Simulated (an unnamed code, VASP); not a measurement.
One calculation of CuW, two programs

```xyz
2
Lattice="2.7053 0.0000 0.0000 -1.3527 2.3429 0.0000 0.0000 0.0000 4.5482" Properties=species:S:1:pos:R:3 pbc="T T T"
Cu    0.0000    0.0000    0.0000
W     1.3527    0.7810    2.2741
```

Alike in both runs: functional PBE; k mesh 6 × 6 × 6; occupations gaussian, width 0.1 eV; no spin polarisation.

The unnamed code relaxed the structure, and its values are those at the end. VASP's run is a single point on that final structure, the one shown.

|  | VASP | unnamed code |
| --- | --- | --- |
| version | VASP 6.6.1 | unnamed code |
| potentials or method | VASP PAW PBE potentials, release 64 (Cu, W_sv), cutoff 520 eV | scalar-relativistic, plane waves, PAW |
| valence electrons in the cell | 25 | 33 |

The unnamed code gave:

- gap on the k mesh at the Fermi level (eV): none
- pressure (GPa): 0.0

Question: Estimate VASP's values.

Answer: gap on the k mesh at the Fermi level (eV): none; pressure (GPa): 0.6.

A gap of «none» marks a metal or a gap that the smearing closes. The functional is the same, so the differences come from potentials, cutoffs and numerics. VASP's potentials hold 25 valence electrons a cell and the unnamed code's 33, so a difference there can come from the potentials and not from the codes.

The k mesh is coarse, so the values compare programs but aren't converged. Neither program's run includes spin-orbit coupling.

How long it took:

- unnamed code: 77 s of wall time on 1 thread (processor not recorded), started by `dft run input.yaml --threads 1 --pin off --max-ram 2560MiB --backend cpu --events-out ev --progress --plain --runs-dir out`.

Each run was timed once on a host shared with other jobs, which can slow it. The unnamed code's time covers its whole relaxation, of 18 steps. The unnamed code was a development build.
